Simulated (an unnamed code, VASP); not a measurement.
## PbSe: VASP beside the unnamed code

INCAR

```
  PREC = Accurate
  ENCUT = 500
  EDIFF = 1E-6
  ISMEAR = 0
  SIGMA = 0.01
  LREAL = False
  LASPH = True
  NELM = 120
  ALGO = Normal
  ISIF = 2
  LWAVE = False
  LCHARG = False
  GGA = PE
  NBANDS = 17
  GGA_COMPAT = False
```

File KPOINTS:

```
regular mesh
0
Gamma
  6 6 6
```

File POSCAR:

```
PbSe
1.0
    0.0000000000      3.1388096712      3.1388096712
    3.1388096712      0.0000000000      3.1388096712
    3.1388096712      3.1388096712      0.0000000000
Pb Se
1 1
Direct
    0.0000000000      0.0000000000      0.0000000000
    0.5000000000      0.5000000000      0.5000000000
```

Input for the unnamed code:

```yaml
crystal:
  lattice:
    - [0.0, 3.1388096712, 3.1388096712]
    - [3.1388096712, 0.0, 3.1388096712]
    - [3.1388096712, 3.1388096712, 0.0]
  atoms:
    - { symbol: Pb, position: [0.0, 0.0, 0.0] }
    - { symbol: Se, position: [0.5, 0.5, 0.5] }
kpoints:
  mp_grid: { grid: [6, 6, 6] }
hamiltonian:
  xc: pbe
scf:
  occupations: { method: fixed }
  n_extra_bands: 4
output:
  forces: true
  stress: true
  eigenvalues: true
```

Alike in both runs: task single point; functional PBE; k mesh 6 × 6 × 6; no spin polarisation.

|  | VASP | unnamed code |
| --- | --- | --- |
| version | VASP 6.6.1 | unnamed code |
| potentials or method | VASP PAW PBE potentials, release 64 (Pb_d, Se) | plane waves, PAW |
| plane-wave cutoff (eV) | 500 | 420 |
| occupations | gaussian, width 0.01 eV | fixed |
| valence electrons in the cell | 20 | 30 |

```csv
,VASP,unnamed code,unnamed code less VASP
gap on the k mesh at the Fermi level (eV),0.52,0.51,-0.004
pressure (GPa),-1.3,-1.3,+0.02
```

VASP's potentials hold 20 valence electrons a cell and the unnamed code's 30, so a difference there can come from the potentials and not from the codes.

Spin-orbit coupling is off throughout.

Run times:

- unnamed code: 1.4 s of wall time on 2 threads of an Intel Xeon at 2.5 GHz (Skylake/Cascade Lake), started by `dft run input.yaml --threads 2 --pin off --max-ram 3686MiB --backend cpu --events-out ev --progress --plain --runs-dir out`.

Each run was timed once on a host shared with other jobs, which can slow it. A run may also have computed things that aren't shown. The unnamed code was a development build.
